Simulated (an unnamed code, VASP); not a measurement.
# PtSe2: VASP beside the unnamed code

```
CELL_PARAMETERS angstrom
5.56038 3.21029 0.00000
-5.56038 3.21029 0.00000
0.00000 0.00000 20.82000
ATOMIC_POSITIONS crystal
Se 0.33333 0.33333 0.35907
Se 0.66892 0.00789 0.35907
Se 0.99438 0.66887 0.35908
Se 0.33055 0.99730 0.48609
Se 0.66121 0.67170 0.48611
Se 0.00488 0.34109 0.48611
Pt 0.99886 0.00336 0.42328
Pt 0.33221 0.67003 0.42095
Pt 0.66557 0.33669 0.42391
```

Alike in both runs: task single point; functional PBE; dispersion D3(BJ); k mesh 6 × 6 × 1; occupations gaussian, width 0.04 eV; no spin polarisation.

|  | VASP | unnamed code |
| --- | --- | --- |
| version | VASP 6.6.1 | unnamed code |
| potentials or method | VASP PAW PBE potentials, release 64 (Se, Pt), cutoff 400 eV | scalar-relativistic, plane waves, PAW |
| valence electrons in the cell | 66 | 150 |

```csv
,VASP,unnamed code,unnamed code less VASP
gap on the k mesh at the Fermi level (eV),1.43,1.44,+0.009
least direct gap on the mesh (eV),1.53,1.54,+0.007
rms of the force components (eV/Å),0.056,0.055,-0.0001
```

VASP's potentials hold 66 valence electrons a cell and the unnamed code's 150, so a difference there can come from the potentials and not from the codes.

Spin-orbit coupling is off throughout.

How long it took:

- unnamed code: 30 s of wall time on 4 threads of an Intel Xeon Platinum 8375C (Ice Lake), started by `dft run input.yaml --threads 4 --pin off --max-ram 10240MiB --backend cpu --events-out ev --progress --plain --runs-dir out`.

Each run was timed once on a host shared with other jobs, which can slow it. A run may also have computed things that aren't shown. The unnamed code was a development build.
